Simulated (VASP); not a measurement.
PbS, 4 atoms in the cell. Symmetry: P6_3/mmc, No. 194, hexagonal system. The conventional cell has a = 4.123 Å, b = 4.123 Å, c = 7.334 Å, α = 90.00°, β = 90.00°, γ = 120.00°. Within 4.2 Å of Pb (site symmetry -3m) lie 6 S at 3.00 Å and 8 Pb at 3.67 to 4.12 Å. Within 4.2 Å of S (site symmetry -6m2) lie 6 Pb at 3.00 Å and 6 S at 4.12 Å. 

```yaml
Program: VASP 6.6.1
Task: single point
Functional: HSE06
Potentials_or_basis: VASP PAW PBE potentials, release 64 (Pb_d, S)
Cutoff: 520 eV
k_mesh: 6 × 6 × 2
Occupations: fermi-dirac, width 0.02 eV
Spin: no spin polarisation
Dipole_correction: no
Grid_for_exact_exchange_PRECFOCK: Normal
Further_INCAR_settings: ALGO = Normal; EDIFF = 1e-07; NBANDS = 28
Share_of_exact_exchange: 0.25
Screening_parameter: 0.2079 1/Å
```

Potentials or basis: VASP PAW PBE potentials, release 64 (Pb_d, S).

Command:

```bash
$ cat potpaw_PBE.64/Pb_d/POTCAR potpaw_PBE.64/S/POTCAR > POTCAR
$ cp INCAR.step1 INCAR
$ mpirun -np 2 vasp_std > vasp.out
$ cp INCAR.step2 INCAR
$ mpirun -np 2 vasp_std > vasp.out
```

Hardware: 2 MPI ranks on Intel(R) Xeon(R) Platinum 8259CL CPU @ 2.50GHz (Skylake/Cascade Lake), on a shared host.

Q: Estimate the wall time of this run.

A: Run time: 64 min on 2 MPI ranks on Intel(R) Xeon(R) Platinum 8259CL CPU @ 2.50GHz (Skylake/Cascade Lake), on a shared host, peak memory 0.38 GiB a rank. Counts: k points 14.
